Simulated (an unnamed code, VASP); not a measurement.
**One calculation of BaS, two programs**

File INCAR:

```
ALGO = Normal
EDIFF = 1E-7
ENCUT = 520
GGA = PE
ISIF = 2
ISMEAR = 0
LASPH = T
LCHARG = T
LELF = T
LREAL = F
LVHAR = T
LWAVE = F
NBANDS = 24
NELM = 60
PREC = Accurate
SIGMA = 0.01
```

Contents of KPOINTS:

```
k-points
0
Gamma
  6 6 4
```

The input POSCAR:

```
BaS
1.0
    5.4351451024      0.0000000000      0.0000000000
   -2.7175725512      4.7069737320      0.0000000000
    0.0000000000      0.0000000000      6.4465284974
Ba S
2 2
Direct
    0.3333333333      0.6666666667     -0.0625004860
    0.6666666667      0.3333333333      0.4374995140
    0.3333333333      0.6666666667      0.4375004860
    0.6666666667      0.3333333333      0.9375004860
```

Input for the unnamed code:

```yaml
crystal:
  lattice:
    - [5.4351451024, 0.0, 0.0]
    - [-2.7175725512, 4.706973732, 0.0]
    - [0.0, 0.0, 6.4465284974]
  atoms:
    - { symbol: Ba, position: [0.3333333333, 0.6666666667, -0.062500486] }
    - { symbol: Ba, position: [0.6666666667, 0.3333333333, 0.437499514] }
    - { symbol: S, position: [0.3333333333, 0.6666666667, 0.437500486] }
    - { symbol: S, position: [0.6666666667, 0.3333333333, 0.937500486] }
kpoints:
  mp_grid: { grid: [6, 6, 4] }
hamiltonian:
  xc: pbe
scf:
  occupations: { method: fixed }
  n_extra_bands: 5
output:
  forces: true
  stress: true
  eigenvalues: true
```

Alike in both runs: task single point; functional PBE; k mesh 6 × 6 × 4; no spin polarisation.

|  | VASP | unnamed code |
| --- | --- | --- |
| version | VASP 6.6.1 | unnamed code |
| potentials or method | VASP PAW PBE potentials, release 64 (Ba_sv, S) | plane waves, PAW |
| plane-wave cutoff (eV) | 520 | 420 |
| occupations | gaussian, width 0.01 eV | fixed |
| valence electrons in the cell | 32 | 32 |

```tsv
	VASP	unnamed code	unnamed code less VASP
gap on the k mesh at the Fermi level (eV)	2.50	2.59	+0.085
pressure (GPa)	-0.5	-0.9	-0.40
traceless stress, the component that is largest in VASP (GPa)	-0.04	-0.11	-0.065
```

The unnamed code's warnings: structure snapped to symmetry.

Spin-orbit coupling is off throughout.

Time and hardware:

- unnamed code: 2.3 s of wall time on 2 threads of an Arm Neoverse V1, started by `dft run input.yaml --threads 2 --pin off --max-ram 2764MiB --backend cpu --events-out ev --progress --plain --runs-dir out`.

Each run was timed once on a host shared with other jobs, which can slow it. A time includes anything else that the run computed. The unnamed code was a development build.
